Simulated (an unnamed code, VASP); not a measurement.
Two plane-wave programs on Li2S

The input INCAR:

```
PREC = Accurate ; ENCUT = 750
EDIFF = 1E-6 ; ISMEAR = -1
SIGMA = 0.05 ; LREAL = F
LASPH = T ; NELM = 120
ALGO = Normal ; ISIF = 2
LWAVE = F ; LCHARG = T
LELF = T ; LVHAR = T
NBANDS = 13 ; GGA_COMPAT = F
```

KPOINTS

```
Automatic mesh
0
Gamma
  7 7 7
```

File POSCAR:

```
Li2S
1.0
    0.0000000000      2.8819319242      2.8819319242
    2.8819319242      0.0000000000      2.8819319242
    2.8819319242      2.8819319242      0.0000000000
S Li
1 2
Direct
    0.0000000000      0.0000000000      0.0000000000
    0.7500000000      0.7500000000      0.7500000000
    0.2500000000      0.2500000000      0.2500000000
```

input.yaml

```yaml
crystal:
  lattice:
    - [0.0, 2.8819319242, 2.8819319242]
    - [2.8819319242, 0.0, 2.8819319242]
    - [2.8819319242, 2.8819319242, 0.0]
  atoms:
    - { symbol: S, position: [0.0, 0.0, 0.0] }
    - { symbol: Li, position: [0.75, 0.75, 0.75] }
    - { symbol: Li, position: [0.25, 0.25, 0.25] }
hamiltonian:
  xc: lda
  pseudopotentials: { kind: paw }
kpoints:
  mp_grid: { grid: [7, 7, 7] }
scf:
  occupations: { method: fermi_dirac, width: 0.05 }
output:
  forces: true
  stress: true
  eigenvalues: true
```

Alike in both runs: task single point; functional LDA; k mesh 7 × 7 × 7; occupations fermi-dirac, width 0.05 eV; no spin polarisation.

```csv
,VASP,unnamed code
version,VASP 6.6.1,unnamed code
potentials or method,"VASP PAW LDA potentials, release 64 (S, Li_sv)",unnamed-code PAW
plane-wave cutoff (eV),750,420
valence electrons in the cell,12,12
```

|  | VASP | unnamed code | unnamed code less VASP |
| --- | --- | --- | --- |
| gap on the k mesh at the Fermi level (eV) | 3.33 | 3.33 | -0.001 |
| least direct gap on the mesh (eV) | 3.89 | 3.88 | -0.009 |
| pressure (GPa) | -4.0 | -3.9 | +0.08 |

LDA's correlation is that of Perdew and Zunger in VASP and of Perdew and Wang (1992) in the unnamed code.

Noted on the unnamed code's run: odd divisions of the mesh miss points on the zone boundary, where band edges often lie, so the gap on the mesh can be too wide.

Run times:

|  | VASP | unnamed code |
| --- | --- | --- |
| wall time | not given | 0.82 s |
| run on | 1 core | 1 thread |
| processor | Intel Xeon Platinum 8259CL (Skylake/Cascade Lake) | Intel Xeon at 2.3 GHz |
| launch command | `mpirun -np 1 vasp_std > vasp.out` | `dft run input.yaml --threads 1 --pin off --max-ram 3584MiB --backend cpu --events-out ev --progress --plain --runs-dir out` |

Each run was timed once on a shared host, so it is rough. A time includes anything else that the run computed. The unnamed code was a development build.
